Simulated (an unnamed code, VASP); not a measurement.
# One calculation of SnO, two programs

POSCAR

```
SnO
1.0
    3.7925880617      0.0000000000      0.0000000000
    0.0000000000      3.7925880617      0.0000000000
    0.0000000000      0.0000000000      4.5680517387
Sn O
2 2
Direct
    0.0000000000      0.5000000000      0.2493020738
    0.5000000000      0.0000000000      0.7506979262
    0.5000000000      0.5000000000      0.0000000000
    0.0000000000      0.0000000000      0.0000000000
```

INCAR.step1

```
SYSTEM = SnO
PREC     = Accurate       ! precision mode
ENCUT    = 520            ! plane-wave cutoff, eV
EDIFF    = 1E-5           ! SCF threshold, eV
ISMEAR   = -1             ! smearing method
SIGMA    = 0.02           ! smearing width, eV
LREAL    = .FALSE.        ! projectors in reciprocal space
LASPH    = .TRUE.         ! aspherical terms in the spheres
NELM     = 100            ! most SCF steps
ALGO     = Normal         ! electronic algorithm
ISIF     = 2              ! what is computed and relaxed
LWAVE    = .TRUE.         ! write WAVECAR
LCHARG   = .FALSE.        ! write CHGCAR
GGA      = PE             ! functional
NBANDS   = 28             ! bands
KPAR     = 2
```

File INCAR.step2:

```
SYSTEM = SnO
PREC     = Accurate       ! precision mode
ENCUT    = 520            ! plane-wave cutoff, eV
EDIFF    = 1E-6           ! SCF threshold, eV
ISMEAR   = -1             ! smearing method
SIGMA    = 0.02           ! smearing width, eV
LREAL    = .FALSE.        ! projectors in reciprocal space
LASPH    = .TRUE.         ! aspherical terms in the spheres
NELM     = 100            ! most SCF steps
ALGO     = Normal         ! electronic algorithm
ISIF     = 2              ! what is computed and relaxed
LWAVE    = .FALSE.        ! write WAVECAR
LCHARG   = .FALSE.        ! write CHGCAR
GGA      = PE             ! functional
LHFCALC  = .TRUE.         ! exact exchange
HFSCREEN = 0.2079         ! screening, 1/A
PRECFOCK = Normal       
ISTART   = 1            
NBANDS   = 28             ! bands
KPAR     = 2
```

Contents of KPOINTS:

```
Automatic mesh
0
G
  4 4 4
  0 0 0
```

Input for the unnamed code:

```yaml
crystal:
  lattice:
    - [3.7925880617, 0.0, 0.0]
    - [0.0, 3.7925880617, 0.0]
    - [0.0, 0.0, 4.5680517387]
  atoms:
    - { symbol: Sn, position: [0.0, 0.5, 0.2493020738] }
    - { symbol: Sn, position: [0.5, 0.0, 0.7506979262] }
    - { symbol: O, position: [0.5, 0.5, 0.0] }
    - { symbol: O, position: [0.0, 0.0, 0.0] }
kpoints:
  mp_grid: { grid: [4, 4, 4] }
  band_path:
    path:
      - [0.0, 0.0, 0.0]
      - [0.0, 0.5, 0.0]
      - [0.5, 0.5, 0.0]
      - [0.0, 0.0, 0.5]
      - [0.0, 0.5, 0.5]
      - [0.5, 0.5, 0.5]
      - [-0.072917, -0.072917, 0.0]
    npoints: 1
hamiltonian:
  xc: hse06
scf:
  occupations: { method: fermi_dirac, width: 0.02 }
  n_extra_bands: 5
output:
  forces: true
  stress: true
  eigenvalues: true
  write_density: true
  write_potential: true
  elf: true
  volumetric_format: npy
```

Change from the starting cell: uniaxial_z strain -4.0%.

Alike in both runs: task single point; functional HSE06; k mesh 4 × 4 × 4; occupations fermi-dirac, width 0.02 eV; no spin polarisation.

```csv
,VASP,unnamed code
version,VASP 6.6.1,unnamed code
potentials or method,"VASP PAW PBE potentials, release 64 (Sn_d, O)","plane waves, PAW"
plane-wave cutoff (eV),520,420
valence electrons in the cell,40,40
```

```csv
,VASP,unnamed code,unnamed code less VASP
pressure (GPa),2.0,1.6,-0.40
"traceless stress, the component that is largest in VASP (GPa)",1.63,1.62,-0.001
rms of the force components (eV/Å),0.008,0.035,+0.0269
```

Atom by atom the forces differ by 0.044 eV/Å (rms over components). The functional is the same, so the differences come from potentials, cutoffs and numerics. The unnamed code's warnings: filled band counts differ across k points, stress exchange threshold loose, stress scf threshold loose.

The k mesh is coarse, so the values compare programs but aren't converged.

Cost of the runs:

- unnamed code: 23 s of wall time on 1 NVIDIA H100 GPU, with 2 threads of an AMD EPYC 7R13 (Zen 3).

Each time is that of a single run on a shared host, so it is rough. A run may also have computed things that aren't shown. The unnamed code was a development build. These times show the scale of the cost.
